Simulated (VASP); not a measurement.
The system is LiB2.

```xyz
6
Lattice="-3.6069 2.4381 1.6979 3.6069 -2.4381 1.6979 3.6069 2.4381 -1.6979" Properties=species:S:1:pos:R:3 pbc="T T T"
Li    1.8034    3.2267   -0.5996
Li    1.8034   -0.7885    1.0983
B     0.9513    1.6254    1.2501
B     2.6556    1.6254    1.2501
B     0.9513    0.8127   -0.4478
B     2.6556    0.8127   -0.4478
```

The cell was generated, and may not be a known phase.

- Program: VASP 6.6.1
- Task: relaxation of cell and atoms
- Functional: PBE
- Potentials or basis: VASP PAW PBE potentials, release 64 (Li_sv, B)
- Cutoff: 600 eV
- k mesh: 6 × 6 × 6
- Occupations: gaussian, width 0.1 eV
- Spin: no spin polarisation

At the start: pressure -11.8 GPa; volume 9.95 Å³/atom.

Task: Where does the relaxation end?

Result: Over 19 steps the energy falls by 682.3 meV/atom and the volume is 7.39 Å³/atom (-25.7 %); space group Ima2 (No. 46, to 0.1 Å) before, Imma (No. 74, to 0.1 Å).

Step by step:
```tsv
step	energy change (eV)	largest force (eV/Å)	pressure (GPa)	volume (Å³)
1	0.0000	1.8507	-11.80	59.73
2	-1.2980	1.6001	-10.62	53.60
3	-2.4063	0.8088	17.26	42.04
4	-2.9993	1.0343	17.14	41.63
5	-3.0203	1.4930	18.08	41.53
6	-3.6193	0.5575	1.98	44.66
7	-3.7236	0.2490	-5.19	46.56
8	-3.7255	0.2489	-6.01	46.81
9	-3.8495	0.2143	-4.50	46.06
10	-4.0558	0.2176	1.94	43.66
11	-4.0567	0.2114	1.28	43.86
12	-4.0568	0.2135	1.48	43.80
13	-4.0689	0.1561	-0.34	44.16
14	-4.0706	0.1258	-1.33	44.36
15	-4.0791	0.0832	-0.25	44.04
16	-4.0816	0.1171	0.86	43.74
17	-4.0881	0.0750	0.63	43.88
18	-4.0917	0.0725	0.33	44.09
19	-4.0935	0.0127	-0.12	44.37
```

Final structure:
```xyz
6
Lattice="-2.6830 2.6761 1.5448 2.6830 -2.6761 1.5448 2.6830 2.6761 -1.5448" Properties=species:S:1:pos:R:3 pbc="T T T"
Li    1.3415    2.9320   -0.4537
Li    1.3415   -0.2559    1.0911
B     0.2620    1.7868    1.0915
B     2.4210    1.7868    1.0915
B     2.9450   -1.7868    1.0915
B     2.4210    0.8893   -0.4534
```

Caveat: the cutoff is under 1.25 times the usual one of these potentials, so pressure, stress and relaxed cells hold a basis-set (Pulay) error; the volume moved by over 15 % at a fixed basis, so the end points are rough.

Cost: the PBE cell relaxation behind this (6 atoms in its input) took 9.1 min of wall time on one MPI rank of Intel Xeon (Emerald Rapids). The command was `mpirun -np 1 vasp_std > vasp.out`. The host was shared, so the time is rough.
